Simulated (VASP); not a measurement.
# Cs (Im-3m) in VASP: relaxation of cell and atoms with LDA

Aim: the relaxation of cell and atoms of Cs with LDA.

All numbers are computed with VASP 6.6.1; they aren't measurements. Logs are shortened: lines on timing, memory, paths and dates and some standing lists are left out, and cuts for length are marked.

## 1. The cell of the first run

Symmetry: Im-3m, No. 229, cubic system. Conventional cell: a = 6.159 Å, b = 6.159 Å, c = 6.159 Å, α = 90.00°, β = 90.00°, γ = 90.00°.

## 2. Relaxation of cell and atoms, LDA

Contents of INCAR:

```
SYSTEM = Cs
PREC     = Accurate       ! precision mode
ENCUT    = 500            ! plane-wave cutoff, eV
EDIFF    = 1E-7           ! SCF threshold, eV
ISMEAR   = 0              ! smearing method
SIGMA    = 0.1            ! smearing width, eV
LREAL    = .False.        ! projectors in reciprocal space
LASPH    = .True.         ! aspherical terms in the spheres
NELM     = 120            ! most SCF steps
ALGO     = Normal         ! electronic algorithm
ISIF     = 3              ! what is computed and relaxed
LWAVE    = .False.        ! write WAVECAR
LCHARG   = .False.        ! write CHGCAR
GGA      = CA             ! functional
IBRION   = 2              ! ionic algorithm
NSW      = 70             ! ionic steps
EDIFFG   = -0.005         ! ionic threshold
GGA_COMPAT= .False.      
NELMIN   = 4
```

Contents of KPOINTS:

```
Automatic mesh
0
Gamma
  10 10 10
  0 0 0
```

Contents of POSCAR:

```
Cs
1.0
   -3.0794321596      3.0794321596      3.0794321596
    3.0794321596     -3.0794321596      3.0794321596
    3.0794321596      3.0794321596     -3.0794321596
Cs
1
Direct
    0.0000000000      0.0000000000      0.0000000000
```

Potentials or basis: VASP PAW LDA potentials, release 64 (Cs_sv).

On the command line:

```console
> cat potpaw_LDA.64/Cs_sv/POTCAR > POTCAR
> mpirun -np 1 vasp_std > vasp.out
```

OUTCAR:

```text
SYSTEM = Cs
   PREC = Accurate
   ENCUT = 500
   EDIFF = 1E-7
   ISMEAR = 0
   LREAL = .False.
   LASPH = .True.
   NELM = 120
   ISIF = 3
   GGA = CA
   IBRION = 2
   NSW = 70
   EDIFFG = -0.005
   NELMIN = 4

 ion  position               nearest neighbor table
   1  0.000  0.000  0.000-

  LATTYP: Found a body centered cubic cell.
 ALAT       =     6.1588643192

  Lattice vectors:

 A1 = (  -3.0794321596,   3.0794321596,   3.0794321596)
 A2 = (   3.0794321596,  -3.0794321596,   3.0794321596)
 A3 = (   3.0794321596,   3.0794321596,  -3.0794321596)

Analysis of symmetry for initial positions (statically):
=====================================================================
 Subroutine PRICEL returns:
 Original cell was already a primitive cell.

 Routine SETGRP: Setting up the symmetry group for a
 body centered cubic supercell.

 Subroutine GETGRP returns: Found 48 space group operations
 (whereof 48 operations were pure point group operations)
 out of a pool of 48 trial point group operations.

The static configuration has the point symmetry O_h .

Analysis of symmetry for dynamics (positions and initial velocities):
=====================================================================
 Subroutine PRICEL returns:
 Original cell was already a primitive cell.

 Routine SETGRP: Setting up the symmetry group for a
 body centered cubic supercell.

 Subroutine GETGRP returns: Found 48 space group operations
 (whereof 48 operations were pure point group operations)
 out of a pool of 48 trial point group operations.

The dynamic configuration has the point symmetry O_h .

 Subroutine INISYM returns: Found 48 space group operations
 (whereof 48 operations are pure point group operations),
 and found     1 'primitive' translations

----------------------------------------------------------------------------------------

                                     Primitive cell

  volume of cell :     116.8078

  direct lattice vectors                    reciprocal lattice vectors
    -3.079432160  3.079432160  3.079432160     0.000000000  0.162367597  0.162367597
     3.079432160 -3.079432160  3.079432160     0.162367597  0.000000000  0.162367597
     3.079432160  3.079432160 -3.079432160     0.162367597  0.162367597  0.000000000

  length of vectors
     5.333732959  5.333732959  5.333732959     0.229622458  0.229622458  0.229622458

  position of ions in fractional coordinates (direct lattice)
     0.000000000  0.000000000  0.000000000

  ion indices of the primitive-cell ions
   primitive index   ion index
                 1           1

----------------------------------------------------------------------------------------

 KPOINTS: Automatic mesh

Automatic generation of k-mesh.
 Grid dimensions read from file:
 generate k-points for:   10   10   10

 Generating k-lattice:

  Cartesian coordinates                     Fractional coordinates (reciprocal lattice)
     0.000000000  0.016236760  0.016236760     0.100000000  0.000000000  0.000000000
     0.016236760  0.000000000  0.016236760     0.000000000  0.100000000  0.000000000
     0.016236760  0.016236760  0.000000000     0.000000000  0.000000000  0.100000000

  Length of vectors
     0.022962246  0.022962246  0.022962246

  Shift w.r.t. Gamma in fractional coordinates (k-lattice)
     0.000000000  0.000000000  0.000000000

 Subroutine IBZKPT returns following result:
 ===========================================

 Found     47 irreducible k-points:

 Following reciprocal coordinates:
            Coordinates               Weight
  0.000000  0.000000  0.000000      1.000000
  0.100000  0.000000  0.000000     12.000000
  0.200000  0.000000  0.000000     12.000000
  0.300000  0.000000  0.000000     12.000000
  0.400000  0.000000  0.000000     12.000000
  0.500000  0.000000  0.000000      6.000000
[... 16 lines left out ...]
  0.300000  0.300000  0.100000      8.000000
 -0.300000  0.300000  0.100000     24.000000
 [... further k-points ...]
   k-points           NKPTS =     47   k-points in BZ     NKDIM =     47   number of bands    NBANDS=      8
   number of dos      NEDOS =    301   number of ions     NIONS =      1
   total plane-waves  NPLWV =  64000
   dimension x,y,z NGX =    40 NGY =   40 NGZ =   40
   dimension x,y,z NGXF=    80 NGYF=   80 NGZF=   80
   ions per type =               1
   NGX,Y,Z   is equivalent  to a cutoff of  12.47, 12.47, 12.47 a.u.
   NGXF,Y,Z  is equivalent  to a cutoff of  24.94, 24.94, 24.94 a.u.
 SYSTEM =  Cs
   PREC   = accura    normal or accurate (medium, high low for compatibility)
   ISTART =      0    job   : 0-new  1-cont  2-samecut
   ICHARG =      2    charge: 1-file 2-atom 10-const
   ISPIN  =      1    spin polarized calculation?
   LNONCOLLINEAR =      F non collinear calculations
   LSORBIT =      F    spin-orbit coupling
   LASPH  =      T    aspherical Exc in radial PAW
   ENCUT  =  500.0 eV  36.75 Ry    6.06 a.u.   9.72  9.72  9.72*2*pi/ulx,y,z
   NELM   =    120;   NELMIN=  4; NELMDL= -5     # of ELM steps
   EDIFF  = 0.1E-06   stopping-criterion for ELM
   LREAL  =      F    real-space projection
   EDIFFG = -.5E-02   stopping-criterion for IOM
   NSW    =     70    number of steps for IOM
   IBRION =      2    ionic relax: 0-MD 1-quasi-New 2-CG
   NFREE  =      1    steps in history (QN), initial steepest desc. (CG)
   ISIF   =      3    stress and relaxation
   ISYM   =      2    0-nonsym 1-usesym 2-fastsym
   POTIM  = 0.5000    time-step for ionic-motion
   TEBEG  =    0.0;   TEEND  =   0.0 temperature during run
   PSTRESS=    0.0 pullay stress
   NELECT =       9.0000    total number of electrons
   NUPDOWN=      -1.0000    fix difference up-down
   EMIN   =  10.00;   EMAX   =-10.00  energy-range for DOS
   EFERMI =   0.00;   METHOD = LEGACY
   ISMEAR =     0;   SIGMA  =   0.10  broadening in eV -4-tet -1-fermi 0-gaus
   EFERMI_NEDOS =   21; number of points for ismear=-14 and -15
   IALGO  =     38    algorithm
   IMIX   =      4    mixing-type and parameters
     AMIX     =   0.40;   BMIX     =  1.00
     AMIX_MAG =   1.60;   BMIX_MAG =  1.00
  volume/ion in A,a.u.               =     116.81       788.26
  Fermi-wavevector in a.u.,A,eV,Ry     =   0.696624  1.316428  6.602701  0.485285
  Thomas-Fermi vector in A             =   1.779726
   LORBIT       =      0    0 simple, 1 ext, 2 COOP (PROOUT), +10 PAW based schemes
   GGA     = CA    functional components
   LHFCALC =     F    Hartree Fock is set to
   AEXX    =    0.0000 exact exchange contribution
   IVDW    =     0    specifies the selected vdW correction
   LEPSILON=     F    determine dielectric tensor
   LRPA    =     F    only Hartree local field effects (RPA)
 conjugate gradient relaxation of ions
 non-spin polarized calculation
 Gauss-broadening in eV      SIGMA  =   0.10
  energy-cutoff  :      500.00
  volume of cell :      116.81
 maximum number of plane-waves:      3043
   NGX = 19   NGY = 19   NGZ = 19

--------------------------------------- Ionic step        1  -------------------------------------------

 number of electron       9.0000002 magnetization

 Free energy of the ion-electron system (eV)
  ---------------------------------------------------
  ext. energy  EPLUGINS =         0.00000000
  ---------------------------------------------------
  free energy    TOTEN  =        -0.96717951 eV

  energy without entropy =       -0.95791572  energy(sigma->0) =       -0.96254761

------------------------ aborting loop because EDIFF is reached ----------------------------------------

  FORCE on cell =-STRESS in cart. coord.  units (eV):
  Direction    XX          YY          ZZ          XY          YZ          ZX
  --------------------------------------------------------------------------------------
  -------------------------------------------------------------------------------------
  Total       -0.2625364     -0.2625364     -0.2625364     -0.0000000     -0.0000000      0.0000000
  in kB       -3.6010426     -3.6010426     -3.6010426     -0.0000000     -0.0000000      0.0000000
  external PRESSURE =      -3.6010426 kB  Pullay stress =       0.0000000 kB

 VOLUME and BASIS-vectors are now :
 -----------------------------------------------------------------------------
  energy-cutoff  :      500.00
  volume of cell :      116.81
      direct lattice vectors                 reciprocal lattice vectors
    -3.079432160  3.079432160  3.079432160     0.000000000  0.162367597  0.162367597
     3.079432160 -3.079432160  3.079432160     0.162367597  0.000000000  0.162367597
     3.079432160  3.079432160 -3.079432160     0.162367597  0.162367597  0.000000000
[... 141 lines left out ...]
 POSITION                                       TOTAL-FORCE (eV/Angst)
 -----------------------------------------------------------------------------------
      0.00000      0.00000      0.00000        -0.000000      0.000000     -0.000000
 -----------------------------------------------------------------------------------
    total drift:                               -0.000000     -0.000000     -0.000000

  FREE ENERGIE OF THE ION-ELECTRON SYSTEM (eV)
  ---------------------------------------------------
  free  energy   TOTEN  =        -0.9948082404 eV

  energy  without entropy=       -0.9859139376  energy(sigma->0) =       -0.99036109

--------------------------------------- Ionic step        6  -------------------------------------------

 number of electron       8.9999998 magnetization

 Free energy of the ion-electron system (eV)
  ---------------------------------------------------
  ext. energy  EPLUGINS =         0.00000000
  ---------------------------------------------------
  free energy    TOTEN  =        -0.99483764 eV

  energy without entropy =       -0.98599761  energy(sigma->0) =       -0.99041762

 E-fermi :   0.7967     XC(G=0):  -6.0465

 val. band max:        0.7599899256   @ k =   0.4000   0.1000   0.0000
 cond. band min:       0.8185839022   @ k =  -0.3000   0.3000   0.3000
 fundamental gap:      0.0585939766
 Fermi energy:         0.7966543783

 k-point     1 :       0.0000    0.0000    0.0000
  band No.  band energies     occupation
      1     -22.9331      2.00000
      2      -9.6260      2.00000
      3      -9.6260      2.00000
      4      -9.6260      2.00000
      5      -1.0849      2.00000
      6       3.3211      0.00000
      7       3.3211      0.00000
      8       3.3211      0.00000

 k-point     2 :       0.1000    0.0000    0.0000
  band No.  band energies     occupation
      1     -22.9315      2.00000
      2      -9.6526      2.00000
      3      -9.6342      2.00000
      4      -9.6261      2.00000
      5      -0.9491      2.00000
      6       3.1862      0.00000
      7       3.2117      0.00000
      8       3.4589      0.00000
[... 221 lines left out ...]
 k-point    23 :       0.3000    0.3000    0.1000
  band No.  band energies     occupation
      1     -22.9154      2.00000
      2      -9.7921      2.00000
      3      -9.7921      2.00000
      4      -9.6818      2.00000
      5       1.6563      0.00000
      6       1.8312      0.00000
      7       1.8312      0.00000
      8       4.1211      0.00000

 k-point    24 :      -0.3000    0.3000    0.1000
  band No.  band energies     occupation
      1     -22.9209      2.00000
      2      -9.7980      2.00000
      3      -9.6909      2.00000
      4      -9.6465      2.00000
      5       0.0862      2.00000
      6       2.3212      0.00000
      7       2.7233      0.00000
      8       3.6869      0.00000

 [... further k-points ...]

------------------------ aborting loop because EDIFF is reached ----------------------------------------

  FORCE on cell =-STRESS in cart. coord.  units (eV):
  Direction    XX          YY          ZZ          XY          YZ          ZX
  --------------------------------------------------------------------------------------
  -------------------------------------------------------------------------------------
  Total        0.0004100      0.0004100      0.0004100      0.0000000      0.0000000     -0.0000000
  in kB        0.0068892      0.0068892      0.0068892      0.0000000      0.0000000     -0.0000000
  external PRESSURE =       0.0068892 kB  Pullay stress =       0.0000000 kB

 VOLUME and BASIS-vectors are now :
 -----------------------------------------------------------------------------
  energy-cutoff  :      500.00
  volume of cell :       95.35
      direct lattice vectors                 reciprocal lattice vectors
    -2.877926815  2.877926815  2.877926815     0.000000000  0.173736176  0.173736176
     2.877926815 -2.877926815  2.877926815     0.173736176  0.000000000  0.173736176
     2.877926815  2.877926815 -2.877926815     0.173736176  0.173736176  0.000000000

 POSITION                                       TOTAL-FORCE (eV/Angst)
 -----------------------------------------------------------------------------------
      2.87793      2.87793      2.87793        -0.000000      0.000000      0.000000
 -----------------------------------------------------------------------------------
    total drift:                               -0.000000     -0.000000      0.000000

  FREE ENERGIE OF THE ION-ELECTRON SYSTEM (eV)
  ---------------------------------------------------
  free  energy   TOTEN  =        -0.9948376364 eV

  energy  without entropy=       -0.9859976069  energy(sigma->0) =       -0.99041762

 reached required accuracy - stopping structural energy minimisation
```

Run time: 66 s. Hardware: 1 thread of Intel Xeon 8481C, shared host; peak memory 0.23 GiB.

Results:

```
Free energy                           : -0.9948 eV
Relaxed volume                        : 95.35 Å³/atom
Relaxed cell                          : a = 4.985 Å, b = 4.985 Å, c = 4.985 Å, α = 109.47°, β = 109.47°, γ = 109.47°
Space group after relaxing (to 0.1 Å) : Im-3m (No. 229)
Energy gained by relaxing             : 27.7 meV/atom
Ionic steps                           : 6
Pressure after relaxing               : 0.0 GPa
Band gap on the k mesh                : zero (an odd number of electrons rules out a gap without spin polarisation)
```

Step by step:
```
step  energy change (eV)  largest force (eV/Å)  pressure (GPa)  volume (Å³)
   1              0.0000                0.0000           -0.36       116.81
   2             -0.0092                0.0000           -0.31       112.43
   3             -0.0257                0.0000           -0.12       100.52
   4             -0.0015                0.0000            0.59        79.29
   5             -0.0276                0.0000           -0.02        95.99
   6             -0.0277                0.0000            0.00        95.35
```

Final structure:
```
CELL_PARAMETERS angstrom
-2.87793 2.87793 2.87793
2.87793 -2.87793 2.87793
2.87793 2.87793 -2.87793
ATOMIC_POSITIONS crystal
Cs 0.00000 0.00000 0.00000
```

Caveat: the volume moved by over 15 % at a fixed basis, so the end points are rough; spin-orbit coupling is left out, which moves the levels of the heavy elements. LDA usually gives volumes a few per cent too small.

The gap in the log of VASP goes by the Fermi energy; the results here count the filled bands.